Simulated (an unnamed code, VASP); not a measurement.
## Two plane-wave programs on Sn

INCAR

```
PREC = Accurate
ENCUT = 520
EDIFF = 1E-7
ISMEAR = 0
SIGMA = 0.15
LREAL = F
LASPH = T
NELM = 100
ALGO = Fast
ISIF = 2
LWAVE = F
LCHARG = T
GGA = PS
LELF = T
LVHAR = T
NBANDS = 21
```

KPOINTS

```
regular mesh
0
Gamma
  16 16 16
```

POSCAR

```
Sn
1.0
   -2.8960383485      2.8960383485      1.6232915187
    2.8960383485     -2.8960383485      1.6232915187
    2.8960383485      2.8960383485     -1.6232915187
Sn
2
Direct
    0.7500000000      0.2500000000      0.5000000000
    0.0000000000      0.0000000000      0.0000000000
```

Input for the unnamed code:

```yaml
crystal:
  lattice:
    - [-2.8960383485, 2.8960383485, 1.6232915187]
    - [2.8960383485, -2.8960383485, 1.6232915187]
    - [2.8960383485, 2.8960383485, -1.6232915187]
  atoms:
    - { symbol: Sn, position: [0.75, 0.25, 0.5] }
    - { symbol: Sn, position: [0.0, 0.0, 0.0] }
basis:
  ecutwfc: 420
kpoints:
  mp_grid: { grid: [16, 16, 16] }
hamiltonian:
  xc: pbesol
scf:
  occupations: { method: gaussian, width: 0.15 }
output:
  forces: true
  stress: true
  eigenvalues: true
```

Change from the starting cell: strain -0.015 along x and y, +0.015 along z, atoms carried along.

Alike in both runs: task single point; functional PBEsol; k mesh 16 × 16 × 16; occupations gaussian, width 0.15 eV; no spin polarisation.

```csv
,VASP,unnamed code
version,VASP 6.6.1,unnamed code
potentials or method,"VASP PAW PBE potentials, release 64 (Sn_d)","scalar-relativistic, plane waves, PAW"
plane-wave cutoff (eV),520,420
valence electrons in the cell,28,28
```

```csv
,VASP,unnamed code,unnamed code less VASP
gap on the k mesh at the Fermi level (eV),none,none,-
pressure (GPa),-0.6,-0.6,+0.06
"traceless stress, the component that is largest in VASP (GPa)",-1.47,-1.47,-0.004
```

VASP's potentials were made for PBE, not for PBEsol. A gap of «none» marks a metal or a gap that the smearing closes.

Run times:

|  | unnamed code | VASP |
| --- | --- | --- |
| wall time | 21 s | not given |
| run on | 1 thread | 1 core |
| processor | Intel Xeon Platinum 8259CL (Skylake/Cascade Lake) | Intel Xeon 6975P-C (Granite Rapids) |
| launch command | `dft run input.yaml --threads 1 --pin off --max-ram 2560MiB --backend cpu --events-out ev --progress --plain --runs-dir out` | `mpirun -np 1 vasp_std > vasp.out` |

Each run was timed once on a host shared with other jobs, which can slow it. A time includes anything else that the run computed. The unnamed code was a development build.
